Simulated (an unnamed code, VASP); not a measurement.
# Be3Te2Se in VASP and in the unnamed code

The input INCAR:

```
SYSTEM = Be3Te2Se
PREC = Accurate
ENCUT = 600
EDIFF = 1E-7
ISMEAR = 0
SIGMA = 0.15
LREAL = .False.
LASPH = .True.
NELM = 120
ALGO = Normal
ISIF = 3
LWAVE = .False.
LCHARG = .False.
GGA = PE
IBRION = 2
NSW = 36
EDIFFG = -0.08
GGA_COMPAT = .False.
NELMIN = 4
```

The input KPOINTS:

```
Automatic mesh
0
Gamma
  4 4 2
  0 0 0
```

File POSCAR:

```
Be3Te2Se
1.0
    3.7670000000      0.0000000000      0.0000000000
   -1.8835000000      3.2623177000      0.0000000000
    0.0000000000      0.0000000000      9.2270000000
Be Te Se
3 2 1
Direct
    0.3333333300      0.6666666700      0.5833300000
    0.0000000000      0.0000000000      0.2500000000
    0.6666666700      0.3333333300      0.9166700000
    0.3333333300      0.6666666700      0.3333300000
    0.6666666700      0.3333333300      0.6666700000
    0.0000000000      0.0000000000      0.0000000000
```

Input for the unnamed code:

```yaml
crystal:
  lattice:
    - [3.767, 0.0, 0.0]
    - [-1.8835, 3.2623177, 0.0]
    - [0.0, 0.0, 9.227]
  atoms:
    - { symbol: Be, position: [0.33333333, 0.66666667, 0.58333] }
    - { symbol: Be, position: [0.0, 0.0, 0.25] }
    - { symbol: Be, position: [0.66666667, 0.33333333, 0.91667] }
    - { symbol: Te, position: [0.33333333, 0.66666667, 0.33333] }
    - { symbol: Te, position: [0.66666667, 0.33333333, 0.66667] }
    - { symbol: Se, position: [0.0, 0.0, 0.0] }
basis:
  ecutwfc: 420
kpoints:
  mp_grid: { grid: [4, 4, 2] }
hamiltonian:
  xc: pbe
scf:
  occupations: { method: gaussian, width: 0.15 }
  lower_state_search: "off"
output:
  forces: true
  stress: true
  eigenvalues: true
relax:
  adjacent_minimum: "off"
  f_tol: 0.08
  max_steps: 16
  cell: { stress_tol: 0.8 }
```

Alike in both runs: task relaxation of cell and atoms; functional PBE; k mesh 4 × 4 × 2; occupations gaussian, width 0.15 eV; no spin polarisation.

```csv
,VASP,unnamed code
version,VASP 6.6.1,unnamed code
potentials or method,"VASP PAW PBE potentials, release 64 (Be, Te, Se)","scalar-relativistic, plane waves, PAW"
plane-wave cutoff (eV),600,420
valence electrons in the cell,24,54
```

```csv
,VASP,unnamed code,unnamed code less VASP
"gap on the k mesh at the Fermi level, each at its own relaxed structure (eV)",1.92,1.92,-0.001
relaxed volume (Å³/atom),21.09,21.04,-0.047
relaxed length of the cell vector where the two differ most in proportion (Å),3.919,3.914,-0.0048
```

VASP's potentials hold 24 valence electrons a cell and the unnamed code's 54, so a difference there can come from the potentials and not from the codes.

The k mesh is coarse, so the values compare programs but aren't converged. Spin-orbit coupling is off throughout.

How long it took:

|  | VASP | unnamed code |
| --- | --- | --- |
| wall time | not given | 8.2 s |
| run on | 1 core | 1 thread |
| processor | Intel Xeon (Emerald Rapids) | Intel Xeon 6975P-C (Granite Rapids) |
| launch command | `mpirun -np 1 vasp_std > vasp.out` | `dft run input.yaml --threads 1 --pin off --max-ram 2560MiB --backend cpu --events-out ev --progress --plain --runs-dir out` |

Each time is that of a single run on a shared host, so it is rough. The unnamed code's time covers its whole relaxation, of 5 steps. The unnamed code was a development build. These times show the scale of the cost.
